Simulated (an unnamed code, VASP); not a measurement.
# FeAg2TeS4 in VASP and in the unnamed code

```
Fe Te Ag S
1.0
     0.00000    5.76378    0.00000
     5.76378    0.00000    0.00000
     2.88189    2.88189   -5.50270
Fe Te Ag S
1 1 2 4
Direct
  0.00000 0.00000 0.00000
  0.50000 0.50000 0.00000
  0.25000 0.75000 0.50000
  0.75000 0.25000 0.50000
  0.37700 0.37700 0.73600
  0.62300 0.11300 0.26400
  0.88700 0.88700 0.73600
  0.11300 0.62300 0.26400
```

Alike in both runs: task single point; functional PBE; k mesh 4 × 4 × 4; no spin polarisation; Hubbard terms Ag d U = 3.0 eV.

```csv
,VASP,unnamed code
version,VASP 6.6.1,unnamed code
potentials or method,"VASP PAW PBE potentials, release 64 (Fe, Te, Ag, S)",PAW plane waves
plane-wave cutoff (eV),600,420
occupations,"fermi-dirac, width 0.1 eV",fermi-dirac
valence electrons in the cell,60,94
```

|  | VASP | unnamed code | unnamed code less VASP |
| --- | --- | --- | --- |
| gap on the k mesh at the Fermi level (eV) | none | none | - |
| pressure (GPa) | 1.4 | 2.2 | +0.77 |
| traceless stress, the component that is largest in VASP (GPa) | -1.08 | -1.24 | -0.168 |
| rms of the force components (eV/Å) | 0.969 | 1.026 | +0.0570 |

The programs project onto different local orbitals, so the same U acts differently, and such runs can settle in different states. Atom by atom the forces differ by 0.069 eV/Å (rms over components). A gap of «none» marks a metal or a gap that the smearing closes. VASP's potentials hold 60 valence electrons a cell and the unnamed code's 94, so a difference there can come from the potentials and not from the codes. The unnamed code's warnings: filled band counts differ across k points.

Spin-orbit coupling is off throughout.

Cost of the runs:

- unnamed code: 74 s of wall time on 1 thread of an Arm Neoverse V1, started by `dft run input.yaml --threads 1 --pin off --max-ram 2560MiB --backend cpu --events-out ev --progress --plain --runs-dir out`.

Each run was timed once on a shared host, so it is rough. A run may also have computed things that aren't shown. The unnamed code was a development build. These times show the scale of the cost.
